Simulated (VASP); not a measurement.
# K3C (Pm-3m) in VASP: notebook

Runs on K3C. Level: PBE. Tasks: single point.

Program: VASP 6.6.1. These are calculated values, not measurements. Logs are shortened: lines on timing, memory, paths and dates and some standing lists are left out, and cuts for length are marked.

## 1. The cell of the first run

It takes space group Pm-3m (No. 221, cubic). The conventional cell has a = 5.021 Å, b = 5.021 Å, c = 5.021 Å, α = 90.00°, β = 90.00°, γ = 90.00°. K (site symmetry 4/mmm) has 8 K at 3.55 Å and 4 C at 3.55 Å within 4.7 Å. C (site symmetry m-3m) has 12 K at 3.55 Å within 4.7 Å.

The cell was generated, and may not be a known phase.

## 2. Single point, PBE

The input, INCAR:

```
PREC = Accurate ; ENCUT = 600
EDIFF = 1E-6 ; ISMEAR = 0
SIGMA = 0.1 ; LREAL = F
LASPH = T ; NELM = 120
ALGO = Normal ; ISIF = 2
LWAVE = F ; LCHARG = T
GGA = PE ; LELF = T
LVHAR = T ; NBANDS = 24
GGA_COMPAT = F
```

The input, KPOINTS:

```
Automatic mesh
0
Gamma
  4 4 4
```

The input, POSCAR:

```
K3C
1.0
    5.0207929500      0.0000000000      0.0000000000
    0.0000000000      5.0207929500      0.0000000000
    0.0000000000      0.0000000000      5.0207929500
K C
3 1
Direct
    0.0000000000      0.5000000000      0.5000000000
    0.5000000000      0.0000000000      0.5000000000
    0.5000000000      0.5000000000      0.0000000000
    0.0000000000      0.0000000000      0.0000000000
```

Potentials or basis: VASP PAW PBE potentials, release 64 (K_sv, C).

On the command line:

```console
$ cat potpaw_PBE.64/K_sv/POTCAR potpaw_PBE.64/C/POTCAR > POTCAR
$ mpirun -np 1 vasp_std > vasp.out
```

OUTCAR:

```text
PREC = Accurate
   ENCUT = 600
   EDIFF = 1E-6
   ISMEAR = 0
   LREAL = F
   LASPH = T
   NELM = 120
   ISIF = 2
   GGA = PE

 ion  position               nearest neighbor table
   1  0.000  0.500  0.500-   2 3.55   3 3.55   3 3.55   2 3.55   2 3.55   3 3.55   3 3.55   2 3.55

   2  0.500  0.000  0.500-   1 3.55   3 3.55   3 3.55   1 3.55   3 3.55   3 3.55   1 3.55   1 3.55

   3  0.500  0.500  0.000-   1 3.55   2 3.55   1 3.55   2 3.55   2 3.55   2 3.55   1 3.55   1 3.55

   4  0.000  0.000  0.000-

  LATTYP: Found a simple cubic cell.
 ALAT       =     5.0207929500

  Lattice vectors:

 A1 = (   5.0207929500,   0.0000000000,   0.0000000000)
 A2 = (   0.0000000000,   5.0207929500,   0.0000000000)
 A3 = (   0.0000000000,   0.0000000000,   5.0207929500)

Analysis of symmetry for initial positions (statically):
=====================================================================
 Subroutine PRICEL returns:
 Original cell was already a primitive cell.

 Routine SETGRP: Setting up the symmetry group for a
 simple cubic supercell.

 Subroutine GETGRP returns: Found 48 space group operations
 (whereof 48 operations were pure point group operations)
 out of a pool of 48 trial point group operations.

The static configuration has the point symmetry O_h .

Analysis of symmetry for dynamics (positions and initial velocities):
=====================================================================
 Subroutine PRICEL returns:
 Original cell was already a primitive cell.

 Routine SETGRP: Setting up the symmetry group for a
 simple cubic supercell.

 Subroutine GETGRP returns: Found 48 space group operations
 (whereof 48 operations were pure point group operations)
 out of a pool of 48 trial point group operations.

The dynamic configuration has the point symmetry O_h .

 Subroutine INISYM returns: Found 48 space group operations
 (whereof 48 operations are pure point group operations),
 and found     1 'primitive' translations

----------------------------------------------------------------------------------------

                                     Primitive cell

  volume of cell :     126.5660

  direct lattice vectors                    reciprocal lattice vectors
     5.020792950  0.000000000  0.000000000     0.199171726  0.000000000  0.000000000
     0.000000000  5.020792950  0.000000000     0.000000000  0.199171726  0.000000000
[... 72 lines left out ...]
   ENCUT  =  600.0 eV  44.10 Ry    6.64 a.u.  10.03 10.03 10.03*2*pi/ulx,y,z
   NELM   =    120;   NELMIN=  2; NELMDL= -5     # of ELM steps
   EDIFF  = 0.1E-05   stopping-criterion for ELM
   LREAL  =      F    real-space projection
   EDIFFG = 0.1E-04   stopping-criterion for IOM
   NSW    =      0    number of steps for IOM
   IBRION =     -1    ionic relax: 0-MD 1-quasi-New 2-CG
   NFREE  =      0    steps in history (QN), initial steepest desc. (CG)
   ISIF   =      2    stress and relaxation
   ISYM   =      2    0-nonsym 1-usesym 2-fastsym
   POTIM  = 0.5000    time-step for ionic-motion
   TEBEG  =    0.0;   TEEND  =   0.0 temperature during run
   PSTRESS=    0.0 pullay stress
   NELECT =      31.0000    total number of electrons
   NUPDOWN=      -1.0000    fix difference up-down
   EMIN   =  10.00;   EMAX   =-10.00  energy-range for DOS
   EFERMI =   0.00;   METHOD = LEGACY
   ISMEAR =     0;   SIGMA  =   0.10  broadening in eV -4-tet -1-fermi 0-gaus
   EFERMI_NEDOS =   21; number of points for ismear=-14 and -15
   IALGO  =     38    algorithm
   IMIX   =      4    mixing-type and parameters
     AMIX     =   0.40;   BMIX     =  1.00
     AMIX_MAG =   1.60;   BMIX_MAG =  1.00
  volume/ion in A,a.u.               =      31.64       213.53
  Fermi-wavevector in a.u.,A,eV,Ry     =   1.024290  1.935628 14.274834  1.049171
  Thomas-Fermi vector in A             =   2.158070
   LORBIT       =      0    0 simple, 1 ext, 2 COOP (PROOUT), +10 PAW based schemes
   GGA     = PE    functional components
   LHFCALC =     F    Hartree Fock is set to
   AEXX    =    0.0000 exact exchange contribution
   IVDW    =     0    specifies the selected vdW correction
   LEPSILON=     F    determine dielectric tensor
   LRPA    =     F    only Hartree local field effects (RPA)
 non-spin polarized calculation
 Gauss-broadening in eV      SIGMA  =   0.10
  energy-cutoff  :      600.00
  volume of cell :      126.57
 maximum number of plane-waves:      4260
   NGX = 21   NGY = 21   NGZ = 21

 number of electron      30.9999996 magnetization

 Free energy of the ion-electron system (eV)
  ---------------------------------------------------
  ext. energy  EPLUGINS =         0.00000000
  ---------------------------------------------------
  free energy    TOTEN  =        -6.66125883 eV

  energy without entropy =       -6.62748366  energy(sigma->0) =       -6.64437124

 E-fermi :   1.2464     XC(G=0):  -7.7018

 val. band max:        1.2449927790   @ k =   0.5000   0.2500   0.0000
 cond. band min:       1.2910130794   @ k =   0.5000   0.0000   0.0000
 fundamental gap:      0.0460203004
 Fermi energy:         1.2463654033

 k-point     1 :       0.0000    0.0000    0.0000
  band No.  band energies     occupation
      1     -30.6689      2.00000
      2     -30.5382      2.00000
      3     -30.5382      2.00000
      4     -14.4651      2.00000
      5     -14.4651      2.00000
      6     -14.4651      2.00000
[... 259 lines left out ...]
     23       6.4723      0.00000
     24       6.4723      0.00000

------------------------ aborting loop because EDIFF is reached ----------------------------------------

  FORCE on cell =-STRESS in cart. coord.  units (eV):
  Direction    XX          YY          ZZ          XY          YZ          ZX
  --------------------------------------------------------------------------------------
  -------------------------------------------------------------------------------------
  Total        0.4840309      0.4840309      0.4840309     -0.0000000     -0.0000000      0.0000000
  in kB        6.1272665      6.1272665      6.1272665     -0.0000000     -0.0000000      0.0000000
  external PRESSURE =       6.1272665 kB  Pullay stress =       0.0000000 kB

 VOLUME and BASIS-vectors are now :
 -----------------------------------------------------------------------------
  energy-cutoff  :      600.00
  volume of cell :      126.57
      direct lattice vectors                 reciprocal lattice vectors
     5.020792950  0.000000000  0.000000000     0.199171726  0.000000000  0.000000000
     0.000000000  5.020792950  0.000000000     0.000000000  0.199171726  0.000000000
     0.000000000  0.000000000  5.020792950     0.000000000  0.000000000  0.199171726

 POSITION                                       TOTAL-FORCE (eV/Angst)
 -----------------------------------------------------------------------------------
      0.00000      2.51040      2.51040         0.000000      0.000000      0.000000
      2.51040      0.00000      2.51040         0.000000      0.000000      0.000000
      2.51040      2.51040      0.00000         0.000000      0.000000      0.000000
      0.00000      0.00000      0.00000         0.000000      0.000000      0.000000
 -----------------------------------------------------------------------------------
    total drift:                               -0.000000     -0.000000     -0.000000

  FREE ENERGIE OF THE ION-ELECTRON SYSTEM (eV)
  ---------------------------------------------------
  free  energy   TOTEN  =        -6.6612588331 eV

  energy  without entropy=       -6.6274836563  energy(sigma->0) =       -6.64437124
```

It took 53 s on 1 thread of Intel Xeon 8481C, shared host; peak memory 0.24 GiB.

What came out:

```
Free energy            : -6.6613 eV
Pressure               : 0.6 GPa
Band gap on the k mesh : zero (an odd number of electrons rules out a gap without spin polarisation)
```

## 3. Single point, PBE, collinear spin

The input, INCAR:

```
PREC = Accurate ; ENCUT = 600
EDIFF = 1E-6 ; ISMEAR = 0
SIGMA = 0.1 ; LREAL = False
LASPH = True ; NELM = 200
ALGO = Normal ; ISIF = 2
LWAVE = False ; LCHARG = False
ISPIN = 2 ; MAGMOM = 0 0 0 1
LORBIT = 11 ; GGA = PE
NBANDS = 28 ; GGA_COMPAT = False
```

KPOINTS is that of step 2.

POSCAR is that of step 2.

Potentials or basis: VASP PAW PBE potentials, release 64 (K_sv, C).

On the command line:

```console
$ cat potpaw_PBE.64/K_sv/POTCAR potpaw_PBE.64/C/POTCAR > POTCAR
$ mpirun -np 1 vasp_std > vasp.out
```

Run time: 2 min. Hardware: 1 thread of Intel Xeon 8481C, shared host; peak memory 0.31 GiB.

It converged, with:

```
Free energy                                           : -6.9141 eV
Pressure                                              : 1.0 GPa
Net moment                                            : 1.65 μB per cell
Site moments                                          : K +0.01; C +0.70 μB
Valence electrons inside the program's atomic spheres : K 7.58; C 2.06
```

Levels at points of the mesh, in eV from the Fermi level:
Spin up:
```
           k point  band 12  band 13  band 14  band 15  band 16  band 17  band 18  band 19  band 20  band 21
(0.00, 0.00, 0.00)   -15.30    -8.94    -1.56    -0.71    -0.71    -0.71     1.72     2.11     2.11     2.87
(0.50, 0.00, 0.00)   -15.34    -8.81    -2.07    -0.87    -0.87     0.05     1.64     3.25     3.35     3.63
(0.50, 0.50, 0.00)   -15.23    -8.78    -1.54    -1.54    -0.95     0.48     2.68     2.68     3.21     3.53
(0.50, 0.50, 0.50)   -15.23    -8.81    -1.10    -1.10    -1.10     1.33     1.33     1.33     1.88     3.44
```
Spin down:
| k point | band 11 | band 12 | band 13 | band 14 | band 15 | band 16 | band 17 | band 18 |
| --- | --- | --- | --- | --- | --- | --- | --- | --- |
| (0.00, 0.00, 0.00) | -15.30 | -15.30 | -7.23 | -1.47 | 0.77 | 0.77 | 0.77 | 1.99 |
| (0.50, 0.00, 0.00) | -15.34 | -15.34 | -7.05 | -1.46 | 0.51 | 0.51 | 0.51 | 1.81 |
| (0.50, 0.50, 0.00) | -15.42 | -15.22 | -6.99 | -0.56 | -0.56 | 0.42 | 0.52 | 2.93 |
| (0.50, 0.50, 0.50) | -15.22 | -15.22 | -7.02 | 0.17 | 0.17 | 0.17 | 1.28 | 1.28 |

The gap in the log of VASP goes by the Fermi energy; the results here count the filled bands.